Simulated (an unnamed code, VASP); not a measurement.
**One calculation of Zr2C3, two programs**

```
Zr C
1.0
     3.42160    0.00000    0.00000
    -1.71080    2.96319    0.00000
     0.00000    0.00000    5.32346
Zr C
2 3
Direct
  0.33333 0.66667 0.24500
  0.66667 0.33333 0.75500
  0.00000 0.00000 0.00000
  0.33333 0.66667 0.64500
  0.66667 0.33333 0.35500
```

Alike in both runs: task single point; functional PBE; k mesh 6 × 6 × 4; occupations gaussian, width 0.1 eV; no spin polarisation.

```csv
,VASP,unnamed code
version,VASP 6.6.1,unnamed code
potentials or method,"VASP PAW PBE potentials, release 64 (Zr_sv, C)","scalar-relativistic, plane waves, PAW"
plane-wave cutoff (eV),520,420
valence electrons in the cell,36,36
```

The unnamed code gave:

* gap on the k mesh at the Fermi level (eV): none
* rms of the force components (eV/Å): 0.792

Task: Which values does VASP return?

Result: gap on the k mesh at the Fermi level (eV): none; rms of the force components (eV/Å): 0.797.

Atom by atom the forces differ by 0.006 eV/Å (rms over components). A gap of «none» marks a metal or a gap that the smearing closes. With one functional, cell and mesh, what is left measures potentials, basis and numerics.

How long it took:

- unnamed code: 0.92 s of wall time on 1 thread of an Intel Xeon 6975P-C (Granite Rapids), started by `dft run input.yaml --threads 1 --pin off --max-ram 2560MiB --backend cpu --events-out ev --progress --plain --runs-dir out`.

Each time is that of a single run on a host shared with other jobs, which can slow it. A run may also have computed things that aren't shown. The unnamed code was a development build. These times show the scale of the cost.
